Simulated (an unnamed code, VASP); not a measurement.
# Al5Cu: VASP beside the unnamed code

```
Al Cu
1.0
     2.83496    0.00000    0.00000
    -1.41748    2.45515    0.00000
     0.00000    0.00000   13.52065
Al Cu
5 1
Direct
  0.33333 0.66667 0.32454
  0.33333 0.66667 0.67546
  0.66667 0.33333 0.15039
  0.66667 0.33333 0.50000
  0.66667 0.33333 0.84961
  0.33333 0.66667 0.00000
```

Alike in both runs: functional PBE; k mesh 18 × 18 × 4; occupations gaussian, width 0.1 eV; no spin polarisation.

The unnamed code relaxed the structure, and its values are those at the end. VASP's run is a single point on that final structure, the one shown.

|  | VASP | unnamed code |
| --- | --- | --- |
| version | VASP 6.6.1 | unnamed code |
| potentials or method | VASP PAW PBE potentials, release 64 (Al, Cu) | scalar-relativistic, plane waves, PAW |
| plane-wave cutoff (eV) | 520 | 420 |
| valence electrons in the cell | 26 | 34 |

|  | VASP | unnamed code | unnamed code less VASP |
| --- | --- | --- | --- |
| gap on the k mesh at the Fermi level (eV) | none | none | - |
| pressure (GPa) | 0.1 | 0.0 | -0.09 |
| rms of the force components (eV/Å) | 0.006 | 0.000 | -0.0060 |

A gap of «none» marks a metal or a gap that the smearing closes. VASP's potentials hold 26 valence electrons a cell and the unnamed code's 34, so a difference there can come from the potentials and not from the codes.

Cost of the runs:

- unnamed code: 101 s of wall time on 1 thread of an Arm Neoverse V2, started by `dft run input.yaml --threads 1 --pin off --max-ram 2560MiB --backend cpu --events-out ev --progress --plain --runs-dir out`.

Each time is that of a single run on a host shared with other jobs, which can slow it. The unnamed code's time covers its whole relaxation, of 5 steps. The unnamed code was a development build.
